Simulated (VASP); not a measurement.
# MgO (Fm-3m) in VASP: single point with PBE

Aim: the single point of MgO with PBE.

All numbers are computed with VASP 6.6.1; they aren't measurements. Logs are shortened: lines on timing, memory, paths and dates and some standing lists are left out, and cuts for length are marked.

## Step 1: The cell of the first run

The structure is cubic, space group Fm-3m (No. 225). Conventional cell: a = 4.211 Å, b = 4.211 Å, c = 4.211 Å, α = 90.00°, β = 90.00°, γ = 90.00°. Within 2.8 Å of Mg (site symmetry m-3m) lie 6 O at 2.11 Å. Within 2.8 Å of O (site symmetry m-3m) lie 6 Mg at 2.11 Å.

## Step 2: Single point, PBE

INCAR reads:

```
SYSTEM = MgO
PREC = Accurate
ENCUT = 840
EDIFF = 1E-6
ISMEAR = -1
SIGMA = 0.02
LREAL = .FALSE.
LASPH = .TRUE.
NELM = 120
ALGO = Normal
ISIF = 2
LWAVE = .FALSE.
LCHARG = .TRUE.
GGA = PE
LELF = .TRUE.
LVHAR = .TRUE.
NBANDS = 15
GGA_COMPAT = .FALSE.
```

KPOINTS reads:

```
regular mesh
0
G
  8 8 8
  0 0 0
```

POSCAR reads:

```
MgO
1.0
    0.0000000000      2.1056500000      2.1056500000
    2.1056500000      0.0000000000      2.1056500000
    2.1056500000      2.1056500000      0.0000000000
Mg O
1 1
Direct
    0.0000000000      0.0000000000      0.0000000000
    0.5000000000      0.5000000000      0.5000000000
```

Potentials or basis: VASP PAW PBE potentials, release 64 (Mg_sv, O).

On the command line:

```bash
cat potpaw_PBE.64/Mg_sv/POTCAR potpaw_PBE.64/O/POTCAR > POTCAR
mpirun -np 1 vasp_std > vasp.out
```

OUTCAR:

```text
SYSTEM = MgO
   PREC = Accurate
   ENCUT = 840
   EDIFF = 1E-6
   ISMEAR = -1
   LREAL = .FALSE.
   LASPH = .TRUE.
   NELM = 120
   ISIF = 2
   GGA = PE

 ion  position               nearest neighbor table
   1  0.000  0.000  0.000-   2 2.11   2 2.11   2 2.11   2 2.11   2 2.11   2 2.11
   2  0.500  0.500  0.500-   1 2.11   1 2.11   1 2.11   1 2.11   1 2.11   1 2.11

  LATTYP: Found a face centered cubic cell.
 ALAT       =     4.2113000000

  Lattice vectors:

 A1 = (   0.0000000000,   2.1056500000,   2.1056500000)
 A2 = (   2.1056500000,   0.0000000000,   2.1056500000)
 A3 = (   2.1056500000,   2.1056500000,   0.0000000000)

Analysis of symmetry for initial positions (statically):
=====================================================================
 Subroutine PRICEL returns:
 Original cell was already a primitive cell.

 Routine SETGRP: Setting up the symmetry group for a
 face centered cubic supercell.

 Subroutine GETGRP returns: Found 48 space group operations
 (whereof 48 operations were pure point group operations)
 out of a pool of 48 trial point group operations.

The static configuration has the point symmetry O_h .

Analysis of symmetry for dynamics (positions and initial velocities):
=====================================================================
 Subroutine PRICEL returns:
 Original cell was already a primitive cell.

 Routine SETGRP: Setting up the symmetry group for a
 face centered cubic supercell.

 Subroutine GETGRP returns: Found 48 space group operations
 (whereof 48 operations were pure point group operations)
 out of a pool of 48 trial point group operations.

The dynamic configuration has the point symmetry O_h .

 Subroutine INISYM returns: Found 48 space group operations
 (whereof 48 operations are pure point group operations),
 and found     1 'primitive' translations

----------------------------------------------------------------------------------------

                                     Primitive cell

  volume of cell :      18.6719

  direct lattice vectors                    reciprocal lattice vectors
     0.000000000  2.105650000  2.105650000    -0.237456367  0.237456367  0.237456367
     2.105650000  0.000000000  2.105650000     0.237456367 -0.237456367  0.237456367
     2.105650000  2.105650000  0.000000000     0.237456367  0.237456367 -0.237456367

  length of vectors
     2.977838788  2.977838788  2.977838788     0.411286493  0.411286493  0.411286493

  position of ions in fractional coordinates (direct lattice)
     0.000000000  0.000000000  0.000000000
     0.500000000  0.500000000  0.500000000

  ion indices of the primitive-cell ions
   primitive index   ion index
                 1           1
                 2           2

----------------------------------------------------------------------------------------

 KPOINTS: regular mesh

Automatic generation of k-mesh.
 Grid dimensions read from file:
 generate k-points for:    8    8    8

 Generating k-lattice:

  Cartesian coordinates                     Fractional coordinates (reciprocal lattice)
    -0.029682046  0.029682046  0.029682046     0.125000000  0.000000000  0.000000000
     0.029682046 -0.029682046  0.029682046     0.000000000  0.125000000  0.000000000
     0.029682046  0.029682046 -0.029682046     0.000000000  0.000000000  0.125000000

  Length of vectors
     0.051410812  0.051410812  0.051410812

  Shift w.r.t. Gamma in fractional coordinates (k-lattice)
     0.000000000  0.000000000  0.000000000

 Subroutine IBZKPT returns following result:
 ===========================================

 Found     29 irreducible k-points:

 Following reciprocal coordinates:
            Coordinates               Weight
  0.000000  0.000000  0.000000      1.000000
  0.125000  0.000000  0.000000      8.000000
  0.250000  0.000000  0.000000      8.000000
  0.375000  0.000000  0.000000      8.000000
  0.500000  0.000000  0.000000      4.000000
  0.125000  0.125000  0.000000      6.000000
[... 16 lines left out ...]
  0.500000  0.250000  0.125000     48.000000
 -0.375000  0.250000  0.125000     24.000000
 [... further k-points ...]
   k-points           NKPTS =     29   k-points in BZ     NKDIM =     29   number of bands    NBANDS=     15
   number of dos      NEDOS =    301   number of ions     NIONS =      2
   total plane-waves  NPLWV =  21952
   dimension x,y,z NGX =    28 NGY =   28 NGZ =   28
   dimension x,y,z NGXF=    56 NGYF=   56 NGZF=   56
   ions per type =               1   1
   NGX,Y,Z   is equivalent  to a cutoff of  15.63, 15.63, 15.63 a.u.
   NGXF,Y,Z  is equivalent  to a cutoff of  31.26, 31.26, 31.26 a.u.
 SYSTEM =  MgO
   PREC   = accura    normal or accurate (medium, high low for compatibility)
   ISTART =      0    job   : 0-new  1-cont  2-samecut
   ICHARG =      2    charge: 1-file 2-atom 10-const
   ISPIN  =      1    spin polarized calculation?
   LNONCOLLINEAR =      F non collinear calculations
   LSORBIT =      F    spin-orbit coupling
   LASPH  =      T    aspherical Exc in radial PAW
   ENCUT  =  840.0 eV  61.74 Ry    7.86 a.u.   7.04  7.04  7.04*2*pi/ulx,y,z
   NELM   =    120;   NELMIN=  2; NELMDL= -5     # of ELM steps
   EDIFF  = 0.1E-05   stopping-criterion for ELM
   LREAL  =      F    real-space projection
   EDIFFG = 0.1E-04   stopping-criterion for IOM
   NSW    =      0    number of steps for IOM
   IBRION =     -1    ionic relax: 0-MD 1-quasi-New 2-CG
   NFREE  =      0    steps in history (QN), initial steepest desc. (CG)
   ISIF   =      2    stress and relaxation
   ISYM   =      2    0-nonsym 1-usesym 2-fastsym
   POTIM  = 0.5000    time-step for ionic-motion
   TEBEG  =    0.0;   TEEND  =   0.0 temperature during run
   PSTRESS=    0.0 pullay stress
   NELECT =      16.0000    total number of electrons
   NUPDOWN=      -1.0000    fix difference up-down
   EMIN   =  10.00;   EMAX   =-10.00  energy-range for DOS
   EFERMI =   0.00;   METHOD = LEGACY
   ISMEAR =    -1;   SIGMA  =   0.02  broadening in eV -4-tet -1-fermi 0-gaus
   EFERMI_NEDOS =   21; number of points for ismear=-14 and -15
   IALGO  =     38    algorithm
   IMIX   =      4    mixing-type and parameters
     AMIX     =   0.40;   BMIX     =  1.00
     AMIX_MAG =   1.60;   BMIX_MAG =  1.00
  volume/ion in A,a.u.               =       9.34        63.00
  Fermi-wavevector in a.u.,A,eV,Ry     =   1.554958  2.938444 32.897447  2.417894
  Thomas-Fermi vector in A             =   2.658969
   LORBIT       =      0    0 simple, 1 ext, 2 COOP (PROOUT), +10 PAW based schemes
   GGA     = PE    functional components
   LHFCALC =     F    Hartree Fock is set to
   AEXX    =    0.0000 exact exchange contribution
   IVDW    =     0    specifies the selected vdW correction
   LEPSILON=     F    determine dielectric tensor
   LRPA    =     F    only Hartree local field effects (RPA)
 non-spin polarized calculation
  energy-cutoff  :      840.00
  volume of cell :       18.67
 maximum number of plane-waves:      1056
   NGX = 15   NGY = 15   NGZ = 15

 number of electron      15.9999995 magnetization

 Free energy of the ion-electron system (eV)
  ---------------------------------------------------
  ext. energy  EPLUGINS =         0.00000000
  ---------------------------------------------------
  free energy    TOTEN  =       -11.87434421 eV

  energy without entropy =      -11.87434421  energy(sigma->0) =      -11.87434421

 E-fermi :   3.5297     XC(G=0): -11.3938

 val. band max:        2.9192741564   @ k =   0.0000   0.0000   0.0000
 cond. band min:       7.6643316367   @ k =   0.0000   0.0000   0.0000
 fundamental gap:      4.7450574803
 Fermi energy:         3.5297262228

 k-point     1 :       0.0000    0.0000    0.0000
  band No.  band energies     occupation
      1     -69.3470      2.00000
      2     -36.0716      2.00000
      3     -36.0716      2.00000
      4     -36.0716      2.00000
      5     -14.3319      2.00000
      6       2.9193      2.00000
      7       2.9193      2.00000
      8       2.9193      2.00000
      9       7.6643      0.00000
     10      18.7284      0.00000
     11      18.7284      0.00000
     12      18.7284      0.00000
     13      22.6428      0.00000
     14      24.4244      0.00000
     15      24.4244      0.00000

 k-point     2 :       0.1250    0.0000    0.0000
  band No.  band energies     occupation
      1     -69.3454      2.00000
      2     -36.0844      2.00000
      3     -36.0728      2.00000
      4     -36.0728      2.00000
      5     -14.1639      2.00000
      6       1.9672      2.00000
      7       2.8159      2.00000
      8       2.8159      2.00000
      9       8.5772      0.00000
     10      17.0491      0.00000
     11      19.0882      0.00000
     12      19.0882      0.00000
     13      23.4695      0.00000
     14      23.4695      0.00000
     15      24.8175      0.00000

 k-point     3 :       0.2500    0.0000    0.0000
  band No.  band energies     occupation
      1     -69.3425      2.00000
      2     -36.1154      2.00000
      3     -36.0760      2.00000
      4     -36.0760      2.00000
      5     -13.7289      2.00000
      6       0.2643      2.00000
      7       2.5774      2.00000
      8       2.5774      2.00000
      9      10.0234      0.00000
     10      15.5050      0.00000
     11      19.5896      0.00000
     12      19.5896      0.00000
     13      23.0766      0.00000
     14      23.0766      0.00000
     15      24.9764      0.00000

 k-point     4 :       0.3750    0.0000    0.0000
  band No.  band energies     occupation
      1     -69.3396      2.00000
      2     -36.1460      2.00000
      3     -36.0792      2.00000
      4     -36.0792      2.00000
      5     -13.2401      2.00000
      6      -1.1427      2.00000
      7       2.3529      2.00000
      8       2.3529      2.00000
      9      10.7350      0.00000
     10      15.3125      0.00000
     11      19.4241      0.00000
     12      19.4241      0.00000
     13      24.1920      0.00000
     14      24.3810      0.00000
     15      24.3811      0.00000
[... 307 lines left out ...]
 k-point    22 :       0.3750    0.2500    0.1250
  band No.  band energies     occupation
      1     -69.3403      2.00000
      2     -36.1215      2.00000
      3     -36.0914      2.00000
      4     -36.0807      2.00000
      5     -13.4261      2.00000
      6      -0.0918      2.00000
      7       1.7734      2.00000
      8       2.3043      2.00000
      9      11.4280      0.00000
     10      14.4143      0.00000
     11      18.0357      0.00000
     12      20.4915      0.00000
     13      21.0465      0.00000
     14      25.3774      0.00000
     15      28.7896      0.00000

 k-point    23 :       0.5000    0.2500    0.1250
  band No.  band energies     occupation
      1     -69.3379      2.00000
      2     -36.1376      2.00000
      3     -36.0995      2.00000
      4     -36.0850      2.00000
      5     -13.0481      2.00000
      6      -0.7788      2.00000
      7       1.2004      2.00000
      8       2.0521      2.00000
      9      12.4276      0.00000
     10      14.5834      0.00000
     11      16.8776      0.00000
     12      20.0913      0.00000
     13      22.6216      0.00000
     14      25.3451      0.00000
     15      28.9883      0.00000

 k-point    24 :      -0.3750    0.2500    0.1250
  band No.  band energies     occupation
      1     -69.3369      2.00000
      2     -36.1446      2.00000
      3     -36.1017      2.00000
      4     -36.0877      2.00000
      5     -12.8806      2.00000
      6      -1.0703      2.00000
      7       0.9932      2.00000
      8       1.9332      2.00000
      9      12.6021      0.00000
     10      15.1321      0.00000
     11      16.4471      0.00000
     12      19.8456      0.00000
     13      23.4623      0.00000
     14      25.0209      0.00000
     15      29.1222      0.00000

 [... further k-points ...]

------------------------ aborting loop because EDIFF is reached ----------------------------------------

  FORCE on cell =-STRESS in cart. coord.  units (eV):
  Direction    XX          YY          ZZ          XY          YZ          ZX
  --------------------------------------------------------------------------------------
  -------------------------------------------------------------------------------------
  Total        0.5676460      0.5676460      0.5676460     -0.0000000     -0.0000000     -0.0000000
  in kB       48.7079261     48.7079261     48.7079261     -0.0000000     -0.0000000     -0.0000000
  external PRESSURE =      48.7079261 kB  Pullay stress =       0.0000000 kB

 VOLUME and BASIS-vectors are now :
 -----------------------------------------------------------------------------
  energy-cutoff  :      840.00
  volume of cell :       18.67
      direct lattice vectors                 reciprocal lattice vectors
     0.000000000  2.105650000  2.105650000    -0.237456367  0.237456367  0.237456367
     2.105650000  0.000000000  2.105650000     0.237456367 -0.237456367  0.237456367
     2.105650000  2.105650000  0.000000000     0.237456367  0.237456367 -0.237456367

 POSITION                                       TOTAL-FORCE (eV/Angst)
 -----------------------------------------------------------------------------------
      0.00000      0.00000      0.00000         0.000000      0.000000      0.000000
      2.10565      2.10565      2.10565        -0.000000     -0.000000     -0.000000
 -----------------------------------------------------------------------------------
    total drift:                                0.000000      0.000000      0.000000

  FREE ENERGIE OF THE ION-ELECTRON SYSTEM (eV)
  ---------------------------------------------------
  free  energy   TOTEN  =       -11.8743442105 eV

  energy  without entropy=      -11.8743442105  energy(sigma->0) =      -11.87434421
```

It took 9.4 s on 1 thread of Intel Xeon Platinum 8488C (Sapphire Rapids), shared host; peak memory 0.16 GiB.

What came out:

| Property | Result |
| --- | --- |
| Free energy | -11.8743 eV |
| Pressure | 4.9 GPa |
| Band gap on the k mesh | 4.75 eV |

Levels at points of the mesh, in eV from the valence-band top:
```
           k point  band 5  band 6  band 7  band 8  band 9  band 10  band 11  band 12
(0.00, 0.00, 0.00)  -17.25    0.00    0.00    0.00    4.75    15.81    15.81    15.81
(0.50, 0.00, 0.00)  -15.94   -4.61   -0.66   -0.66    7.91    12.62    16.34    16.34
(0.50, 0.50, 0.00)  -15.72   -4.06   -1.34   -1.34    9.13    10.01    13.11    19.00
```

Caveat: the cell stands under pressure. As with any semilocal functional, this PBE gap is likely too small.
